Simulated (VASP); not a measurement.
A run of VASP 6.6.1 is set up as follows.

Contents of POSCAR:

```
N
1.0
    3.3386815177      0.0000000000      0.0000000000
   -1.6693407588      2.8913830094      0.0000000000
    0.0000000000      0.0000000000      5.4188000000
N
2
Direct
    0.3333333333      0.6666666667      0.2500000000
    0.6666666667      0.3333333333      0.7500000000
```

File INCAR.step1:

```
SYSTEM = N
  PREC = Accurate
  ENCUT = 520
  ISMEAR = 0
  SIGMA = 0.05
  LREAL = .False.
  LASPH = .True.
  NELM = 150
  ISPIN = 2
  MAGMOM = 3.2 3.2
  NBANDS = 16
  GGA = PE
  ALGO = Normal
  EDIFF = 1E-4
  LWAVE = .True.
  LCHARG = .False.
```

Contents of INCAR.step2:

```
SYSTEM = N
  PREC = Accurate
  ENCUT = 520
  EDIFF = 1E-6
  ISMEAR = 0
  SIGMA = 0.05
  LREAL = .False.
  LASPH = .True.
  NELM = 150
  ALGO = Normal
  ISIF = 2
  LWAVE = .False.
  LCHARG = .False.
  ISPIN = 2
  MAGMOM = 3.2 3.2
  LORBIT = 11
  METAGGA = R2SCAN
  LMIXTAU = .True.
  NBANDS = 16
  ISTART = 1
```

KPOINTS

```
Automatic mesh
0
Gamma
  6 6 4
  0 0 0
```

Potentials or basis: VASP PAW PBE potentials, release 64 (N).

Run with:

```console
$ cat potpaw_PBE.64/N/POTCAR > POTCAR
$ cp INCAR.step1 INCAR
$ mpirun -np 1 vasp_std > vasp.out
$ cp INCAR.step2 INCAR
$ mpirun -np 1 vasp_std > vasp.out
```

(1) Predict the site moments.

(2) What does it give for the band gap on the k mesh?

(3) Predict the pressure.

Answers

(1) N +2.00 μB.

(2) 3.08 eV.

(3) 1.3 GPa.

Caveat: the cell differs from its parent crystal (strain -0.080 along x and y, -0.080 along z); the nearest neighbours stand farther apart than a usual bond; the PAW data sets were made with another functional, which shifts forces and pressure a little.

The r2SCAN single point behind this (2 atoms in its input) took 84 s of wall time on one MPI rank of Intel Xeon Platinum 8488C (Sapphire Rapids). The host was shared with other jobs, which can slow a run.
